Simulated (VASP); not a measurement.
# GeSe5 (P4/mmm) in VASP: single point with PBE

Aim: the single point of GeSe5 with PBE.

Program: VASP 6.6.1. These are calculated values, not measurements. Logs are shortened: lines on timing, memory, paths and dates and some standing lists are left out, and cuts for length are marked.

**1. The cell of the first run**

Symmetry: P4/mmm, No. 123, tetragonal system. Conventional cell: a = 6.372 Å, b = 6.372 Å, c = 5.123 Å, α = 90.00°, β = 90.00°, γ = 90.00°. Within 3.4 Å of Ge (site symmetry 4/mmm) lie 6 Se at 2.56 to 2.72 Å. Within 3.3 Å of Se (site symmetry m2m) lie 2 Se at 2.53 Å and 1 Ge at 2.72 Å. Se (site symmetry 4/mmm) has 2 Ge at 2.56 Å within 3.4 Å.

The cell was generated, and may not be a known phase.

**2. Single point, PBE**

INCAR reads:

```
PREC     = Accurate       # precision mode
ENCUT    = 500            # plane-wave cutoff, eV
EDIFF    = 1E-6           # SCF threshold, eV
ISMEAR   = 0              # smearing method
SIGMA    = 0.2            # smearing width, eV
LREAL    = F              # projectors in reciprocal space
LASPH    = T              # aspherical terms in the spheres
NELM     = 120            # most SCF steps
ALGO     = Normal         # electronic algorithm
ISIF     = 2              # what is computed and relaxed
LWAVE    = F              # write WAVECAR
LCHARG   = T              # write CHGCAR
GGA      = PE             # functional
LELF     = T              # ELF
LVHAR    = T            
NBANDS   = 31             # bands
GGA_COMPAT= F
```

KPOINTS reads:

```
regular mesh
0
Gamma
  3 3 3
```

POSCAR reads:

```
GeSe5
1.0
    6.3715619404      0.0000000000      0.0000000000
    0.0000000000      6.3715619404      0.0000000000
    0.0000000000      0.0000000000      5.1230256697
Ge Se
1 5
Direct
    0.0000000000      0.0000000000      0.0000000000
    0.3016169320      0.3016169320      0.0000000000
    0.6983830680      0.6983830680      0.0000000000
    0.6983830680      0.3016169320      0.0000000000
    0.3016169320      0.6983830680      0.0000000000
    0.0000000000      0.0000000000      0.5000000000
```

Potentials or basis: VASP PAW PBE potentials, release 64 (Ge_d, Se).

The run is started by

```sh
cat potpaw_PBE.64/Ge_d/POTCAR potpaw_PBE.64/Se/POTCAR > POTCAR
mpirun -np 1 vasp_std > vasp.out
```

OUTCAR:

```text
PREC = Accurate
   ENCUT = 500
   EDIFF = 1E-6
   ISMEAR = 0
   LREAL = F
   LASPH = T
   NELM = 120
   ISIF = 2
   GGA = PE

 ion  position               nearest neighbor table
   1  0.000  0.000  0.000-   6 2.56   6 2.56   4 2.72   5 2.72   2 2.72   3 2.72
   2  0.302  0.302  0.000-   4 2.53   5 2.53   1 2.72
   3  0.698  0.698  0.000-   4 2.53   5 2.53   1 2.72
   4  0.698  0.302  0.000-   2 2.53   3 2.53   1 2.72
   5  0.302  0.698  0.000-   2 2.53   3 2.53   1 2.72
   6  0.000  0.000  0.500-   1 2.56   1 2.56

  LATTYP: Found a simple tetragonal cell.
 ALAT       =     6.3715619404
 C/A-ratio  =     0.8040454943

  Lattice vectors:

 A1 = (   6.3715619404,   0.0000000000,   0.0000000000)
 A2 = (   0.0000000000,   6.3715619404,   0.0000000000)
 A3 = (   0.0000000000,   0.0000000000,   5.1230256697)

Analysis of symmetry for initial positions (statically):
=====================================================================
 Subroutine PRICEL returns:
 Original cell was already a primitive cell.

 Routine SETGRP: Setting up the symmetry group for a
 simple tetragonal supercell.

 Subroutine GETGRP returns: Found 16 space group operations
 (whereof 16 operations were pure point group operations)
 out of a pool of 16 trial point group operations.

The static configuration has the point symmetry D_4h.

Analysis of symmetry for dynamics (positions and initial velocities):
=====================================================================
 Subroutine PRICEL returns:
 Original cell was already a primitive cell.

 Routine SETGRP: Setting up the symmetry group for a
 simple tetragonal supercell.

 Subroutine GETGRP returns: Found 16 space group operations
 (whereof 16 operations were pure point group operations)
 out of a pool of 16 trial point group operations.

The dynamic configuration has the point symmetry D_4h.

 Subroutine INISYM returns: Found 16 space group operations
 (whereof 16 operations are pure point group operations),
 and found     1 'primitive' translations

----------------------------------------------------------------------------------------

                                     Primitive cell

  volume of cell :     207.9785
[... 76 lines left out ...]
   ENCUT  =  500.0 eV  36.75 Ry    6.06 a.u.  11.62 11.62  9.34*2*pi/ulx,y,z
   NELM   =    120;   NELMIN=  2; NELMDL= -5     # of ELM steps
   EDIFF  = 0.1E-05   stopping-criterion for ELM
   LREAL  =      F    real-space projection
   EDIFFG = 0.1E-04   stopping-criterion for IOM
   NSW    =      0    number of steps for IOM
   IBRION =     -1    ionic relax: 0-MD 1-quasi-New 2-CG
   NFREE  =      0    steps in history (QN), initial steepest desc. (CG)
   ISIF   =      2    stress and relaxation
   ISYM   =      2    0-nonsym 1-usesym 2-fastsym
   POTIM  = 0.5000    time-step for ionic-motion
   TEBEG  =    0.0;   TEEND  =   0.0 temperature during run
   PSTRESS=    0.0 pullay stress
   NELECT =      44.0000    total number of electrons
   NUPDOWN=      -1.0000    fix difference up-down
   EMIN   =  10.00;   EMAX   =-10.00  energy-range for DOS
   EFERMI =   0.00;   METHOD = LEGACY
   ISMEAR =     0;   SIGMA  =   0.20  broadening in eV -4-tet -1-fermi 0-gaus
   EFERMI_NEDOS =   21; number of points for ismear=-14 and -15
   IALGO  =     38    algorithm
   IMIX   =      4    mixing-type and parameters
     AMIX     =   0.40;   BMIX     =  1.00
     AMIX_MAG =   1.60;   BMIX_MAG =  1.00
  volume/ion in A,a.u.               =      34.66       233.92
  Fermi-wavevector in a.u.,A,eV,Ry     =   0.975483  1.843395 12.946850  0.951567
  Thomas-Fermi vector in A             =   2.106026
   LORBIT       =      0    0 simple, 1 ext, 2 COOP (PROOUT), +10 PAW based schemes
   GGA     = PE    functional components
   LHFCALC =     F    Hartree Fock is set to
   AEXX    =    0.0000 exact exchange contribution
   IVDW    =     0    specifies the selected vdW correction
   LEPSILON=     F    determine dielectric tensor
   LRPA    =     F    only Hartree local field effects (RPA)
 non-spin polarized calculation
 Gauss-broadening in eV      SIGMA  =   0.20
  energy-cutoff  :      500.00
  volume of cell :      207.98
 maximum number of plane-waves:      5315
 NGX is ok and might be reduce to    48

 number of electron      43.9999992 magnetization

 Free energy of the ion-electron system (eV)
  ---------------------------------------------------
  ext. energy  EPLUGINS =         0.00000000
  ---------------------------------------------------
  free energy    TOTEN  =       -19.89766581 eV

  energy without entropy =      -19.79740146  energy(sigma->0) =      -19.84753363

 E-fermi :   0.7826     XC(G=0):  -7.5959

 val. band max:        0.7823920955   @ k =   0.3333   0.3333   0.0000
 cond. band min:       0.7950073092   @ k =   0.3333   0.0000   0.0000
 fundamental gap:      0.0126152137
 Fermi energy:         0.7826116653

 k-point     1 :       0.0000    0.0000    0.0000
  band No.  band energies     occupation
      1     -23.7045      2.00000
      2     -23.6853      2.00000
      3     -23.6615      2.00000
      4     -23.6425      2.00000
      5     -23.6425      2.00000
      6     -14.2041      2.00000
[... 193 lines left out ...]
     30       7.2492      0.00000
     31       7.3128      0.00000

------------------------ aborting loop because EDIFF is reached ----------------------------------------

  FORCE on cell =-STRESS in cart. coord.  units (eV):
  Direction    XX          YY          ZZ          XY          YZ          ZX
  --------------------------------------------------------------------------------------
  -------------------------------------------------------------------------------------
  Total        0.2720721      0.2720721      0.0477439      0.0000000     -0.0000000      0.0000000
  in kB        2.0959272      2.0959272      0.3677989      0.0000000     -0.0000000      0.0000000
  external PRESSURE =       1.5198845 kB  Pullay stress =       0.0000000 kB

 VOLUME and BASIS-vectors are now :
 -----------------------------------------------------------------------------
  energy-cutoff  :      500.00
  volume of cell :      207.98
      direct lattice vectors                 reciprocal lattice vectors
     6.371561940  0.000000000  0.000000000     0.156947387  0.000000000  0.000000000
     0.000000000  6.371561940  0.000000000     0.000000000  0.156947387  0.000000000
     0.000000000  0.000000000  5.123025670     0.000000000  0.000000000  0.195197148

 POSITION                                       TOTAL-FORCE (eV/Angst)
 -----------------------------------------------------------------------------------
      0.00000      0.00000      0.00000        -0.000000     -0.000000      0.000000
      1.92177      1.92177      0.00000         0.052219      0.052219      0.000000
      4.44979      4.44979      0.00000        -0.052219     -0.052219      0.000000
      4.44979      1.92177      0.00000        -0.052219      0.052219     -0.000000
      1.92177      4.44979      0.00000         0.052219     -0.052219      0.000000
      0.00000      0.00000      2.56151        -0.000000     -0.000000      0.000000
 -----------------------------------------------------------------------------------
    total drift:                               -0.000000      0.000000      0.000000

  FREE ENERGIE OF THE ION-ELECTRON SYSTEM (eV)
  ---------------------------------------------------
  free  energy   TOTEN  =       -19.8976658096 eV

  energy  without entropy=      -19.7974014565  energy(sigma->0) =      -19.84753363
```

OSZICAR:

```text
N       E                     dE             d eps       ncg     rms          rms(c)
DAV:   1     0.327371478547E+03    0.32737E+03   -0.18130E+04   467   0.165E+03
DAV:   2     0.263927027978E+02   -0.30098E+03   -0.28951E+03   448   0.466E+02
DAV:   3    -0.182662684197E+02   -0.44659E+02   -0.43872E+02   458   0.119E+02
DAV:   4    -0.203350091780E+02   -0.20687E+01   -0.20633E+01   466   0.311E+01
DAV:   5    -0.203883651705E+02   -0.53356E-01   -0.53351E-01   468   0.469E+00    0.770E+00
DAV:   6    -0.200009739204E+02    0.38739E+00   -0.36203E+00   492   0.537E+00    0.528E+00
DAV:   7    -0.199273678166E+02    0.73606E-01   -0.12874E+00   438   0.246E+00    0.338E+00
DAV:   8    -0.198989842281E+02    0.28384E-01   -0.29639E-01   450   0.167E+00    0.410E-01
DAV:   9    -0.198975950727E+02    0.13892E-02   -0.24173E-02   435   0.557E-01    0.207E-01
DAV:  10    -0.198977394197E+02   -0.14435E-03   -0.28176E-03   443   0.225E-01    0.566E-02
DAV:  11    -0.198976596238E+02    0.79796E-04   -0.13489E-03   474   0.107E-01    0.391E-02
DAV:  12    -0.198976655932E+02   -0.59693E-05   -0.20588E-04   449   0.443E-02    0.851E-03
DAV:  13    -0.198976658096E+02   -0.21641E-06   -0.91994E-06   443   0.137E-02
   1 F= -.19897666E+02 E0= -.19847534E+02  d E =-.100264E+00
```

stdout:

```text
POSCAR found type information on POSCAR GeSe
 POSCAR found :  2 types and       6 ions
 scaLAPACK will be used
 LDA part: xc-table for (Slater+PW92), standard interpolation
 POSCAR, INCAR and KPOINTS ok, starting setup
 FFT: planning ... GRIDC
 FFT: planning ... GRID_SOFT
 FFT: planning ... GRID
 WAVECAR not read
 entering main loop
```

Wall time 55 s (1 thread of Intel Xeon 8481C, shared host); peak memory 0.29 GiB.

What came out:

| Quantity | Value |
| --- | --- |
| Free energy | -19.8977 eV |
| Pressure | 0.2 GPa |
| Largest force | 0.074 eV/Å |
| Band gap on the k mesh | zero (bands 22 and 23 overlap by 0.32 eV) |

Forces in eV/Å, atoms in the order of the input:
```
Ge   0.000  0.000  0.000
Se   0.052  0.052  0.000
Se  -0.052 -0.052  0.000
Se  -0.052  0.052  0.000
Se   0.052 -0.052  0.000
Se   0.000  0.000  0.000
```

Stress tensor (GPa, compression positive):
```
0.21 0.00 0.00
0.00 0.21 0.00
0.00 0.00 0.04
```

Caveat: the k points lie up to 0.41 Å⁻¹ apart.
